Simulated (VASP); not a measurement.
Input of a VASP 6.6.1 run:

The input INCAR:

```
PREC     = Accurate       # precision mode
ENCUT    = 520            # plane-wave cutoff, eV
EDIFF    = 1E-7           # SCF threshold, eV
ISMEAR   = 0              # smearing method
SIGMA    = 0.1            # smearing width, eV
LREAL    = False          # projectors in reciprocal space
LASPH    = True           # aspherical terms in the spheres
NELM     = 100            # most SCF steps
ALGO     = Normal         # electronic algorithm
ISIF     = 2              # what is computed and relaxed
LWAVE    = False          # write WAVECAR
LCHARG   = True           # write CHGCAR
GGA      = PS             # functional
LELF     = True           # ELF
LVHAR    = True         
NBANDS   = 24             # bands
```

KPOINTS

```
regular mesh
0
Gamma
  18 18 18
```

POSCAR

```
TaAs
1.0
   -1.7282358517      1.7282358517      5.8694010942
    1.7282358517     -1.7282358517      5.8694010942
    1.7282358517      1.7282358517     -5.8694010942
Ta As
2 2
Direct
    0.5001100118      1.0001100118      0.5000000000
    0.7501100118      0.7501100118      0.0000000000
    0.0824894082      0.5824894082      0.5000000000
    0.3324894082      0.3324894082      0.0000000000
```

Potentials or basis: VASP PAW PBE potentials, release 64 (Ta_pv, As).

The run is started by

```sh
$ cat potpaw_PBE.64/Ta_pv/POTCAR potpaw_PBE.64/As/POTCAR > POTCAR
$ mpirun -np 1 vasp_std > vasp.out
```

Q: Predict the pressure.

A: -4.7 GPa.

Q: Estimate the band gap on the k mesh.

A: Zero (bands 16 and 17 overlap by 0.02 eV).

Forces on the atoms (eV/Å):
```
Ta   0.000  0.000  0.003
Ta   0.000  0.000  0.003
As   0.000  0.000 -0.003
As   0.000  0.000 -0.003
```

Caveat: the cell stands under tension; the PAW data sets were made with another functional, which shifts forces and pressure a little; spin-orbit coupling is left out, which moves the levels of the heavy elements.

Run time: the PBEsol single point behind this (4 atoms in its input) took 23 min of wall time on one MPI rank of Intel Xeon Platinum 8488C (Sapphire Rapids). The host was shared, so the time is rough.
